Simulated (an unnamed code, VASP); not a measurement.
**One calculation of MgO, two programs**

The input INCAR:

```
ALGO = Normal ; EDIFF = 1E-7
EDIFFG = -0.05 ; ENCUT = 600
GGA = CA ; GGA_COMPAT = False
IBRION = 2 ; ISIF = 3
ISMEAR = 0 ; LASPH = True
LCHARG = False ; LREAL = False
LWAVE = False ; NELM = 120
NELMIN = 4 ; NSW = 100
PREC = Accurate ; SIGMA = 0.1
```

File KPOINTS:

```
k-points
0
Gamma
  8 8 8
```

Contents of POSCAR:

```
MgO
1.0
    0.0000000000      2.1245000000      2.1245000000
    2.1245000000      0.0000000000      2.1245000000
    2.1245000000      2.1245000000      0.0000000000
Mg O
1 1
Direct
    0.0000000000      0.0000000000      0.0000000000
    0.5000000000      0.5000000000      0.5000000000
```

Input for the unnamed code:

```yaml
crystal:
  lattice:
    - [0.0, 2.1245, 2.1245]
    - [2.1245, 0.0, 2.1245]
    - [2.1245, 2.1245, 0.0]
  atoms:
    - { symbol: Mg, position: [0.0, 0.0, 0.0] }
    - { symbol: O, position: [0.5, 0.5, 0.5] }
basis:
  ecutwfc: 600.0
kpoints:
  mp_grid: { grid: [8, 8, 8] }
hamiltonian:
  xc: lda
  pseudopotentials: { kind: paw, paw: { folder: soft_1 } }
scf:
  occupations: { method: gaussian, width: 0.1 }
output:
  forces: true
  stress: true
  eigenvalues: true
relax:
  adjacent_minimum: "off"
  f_tol: 0.05
  max_steps: 80
  cell: { stress_tol: 0.5 }
```

Alike in both runs: task relaxation of cell and atoms; functional LDA; k mesh 8 × 8 × 8; occupations gaussian, width 0.1 eV; no spin polarisation.

|  | VASP | unnamed code |
| --- | --- | --- |
| version | VASP 6.6.1 | unnamed code |
| potentials or method | VASP PAW LDA potentials, release 64 (Mg_sv, O), cutoff 600 eV | scalar-relativistic, plane waves, PAW |
| valence electrons in the cell | 16 | 16 |

```csv
,VASP,unnamed code,unnamed code less VASP
"gap on the k mesh at the Fermi level, each at its own relaxed structure (eV)",5.04,5.03,-0.019
relaxed volume (Å³/atom),9.01,9.01,+0.001
relaxed cell length with the largest relative difference (Å),2.942,2.942,+0.0001
```

LDA's correlation is that of Perdew and Zunger in VASP and of Perdew and Wang (1992) in the unnamed code.

Noted on VASP's run: the cutoff is short for stress, so the pressure is rough.

Cost of the runs:

- unnamed code: 1.8 s of wall time on 3 threads of an Intel Xeon at 2.3 GHz, started by `dft run input.yaml --threads 3 --pin off --max-ram 6144MiB --backend cpu --events-out ev --progress --plain --runs-dir out`.

Each time is that of a single run on a host shared with other jobs, which can slow it. The unnamed code's time covers its whole relaxation, of 5 steps. The unnamed code was a development build.
